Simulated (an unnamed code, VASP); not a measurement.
# Two plane-wave programs on SnO2

The input INCAR:

```
SYSTEM = SnO2
ALGO = Normal ; EDIFF = 1E-7
ENCUT = 520 ; ISIF = 2
ISMEAR = 0 ; LASPH = .TRUE.
LCHARG = .FALSE. ; LREAL = .FALSE.
LWAVE = .FALSE. ; NBANDS = 35
NELM = 60 ; PREC = Accurate
SIGMA = 0.05
```

The input KPOINTS:

```
k-points
0
G
  6 6 8
  0 0 0
```

Contents of POSCAR:

```
SnO2
1.0
    4.7201335122      0.0000000000      0.0000000000
    0.0000000000      4.7206343096      0.0000000000
    0.0000000000      0.0000000000      3.1888226875
Sn O
2 4
Direct
    0.5043370621      0.5050091299      0.5000000000
   -0.0043459583      0.0050168105      0.0000000000
    0.2951776066      0.3144126831      0.0000000000
    0.7631181270      0.1483918864      0.5000000000
    0.2048553974      0.8144410918      0.5000000000
    0.7369148771      0.6483634777      0.0000000000
```

Input for the unnamed code:

```yaml
crystal:
  lattice:
    - [4.7201335122, 0.0, 0.0]
    - [0.0, 4.7206343096, 0.0]
    - [0.0, 0.0, 3.1888226875]
  atoms:
    - { symbol: Sn, position: [0.5043370621, 0.5050091299, 0.5] }
    - { symbol: Sn, position: [-0.0043459583, 0.0050168105, 0.0] }
    - { symbol: O, position: [0.2951776066, 0.3144126831, 0.0] }
    - { symbol: O, position: [0.763118127, 0.1483918864, 0.5] }
    - { symbol: O, position: [0.2048553974, 0.8144410918, 0.5] }
    - { symbol: O, position: [0.7369148771, 0.6483634777, 0.0] }
basis:
  ecutwfc: 520.0
kpoints:
  mp_grid: { grid: [6, 6, 8] }
hamiltonian:
  xc: lda
  pseudopotentials: { kind: paw, paw: { folder: soft_1 } }
scf:
  occupations: { method: gaussian, width: 0.05 }
output:
  forces: true
  stress: true
  eigenvalues: true
```

Change from the starting cell: mode 4 frozen in at -0.179 Å and mode 7 at +0.116 Å (largest displacements).

Alike in both runs: task single point; functional LDA; k mesh 6 × 6 × 8; occupations gaussian, width 0.05 eV; no spin polarisation.

|  | VASP | unnamed code |
| --- | --- | --- |
| version | VASP 6.6.1 | unnamed code |
| potentials or method | VASP PAW LDA potentials, release 64 (Sn_d, O) | scalar-relativistic, plane waves, PAW |
| plane-wave cutoff (eV) | 520 | 520 |
| valence electrons in the cell | 52 | 52 |

```tsv
	VASP	unnamed code	unnamed code less VASP
gap on the k mesh at the Fermi level (eV)	1.36	1.34	-0.019
least direct gap on the mesh (eV)	1.36	1.34	-0.019
pressure (GPa)	-0.8	-2.1	-1.31
traceless stress, the component that is largest in VASP (GPa)	-0.75	-0.63	+0.125
rms of the force components (eV/Å)	0.244	0.247	+0.0028
```

The unnamed code warns that its potentials were made for another functional, while VASP's fit it. LDA's correlation is that of Perdew and Zunger in VASP and of Perdew and Wang (1992) in the unnamed code. Atom by atom the forces differ by 0.016 eV/Å (rms over components).

Run times:

- unnamed code: 12 s of wall time on 2 threads of an Intel Xeon Platinum 8375C (Ice Lake), started by `dft run input.yaml --threads 2 --pin off --max-ram 4096MiB --backend cpu --events-out ev --progress --plain --runs-dir out`.

Each time is that of a single run on a shared host, so it is rough. A run may also have computed things that aren't shown. The unnamed code was a development build.
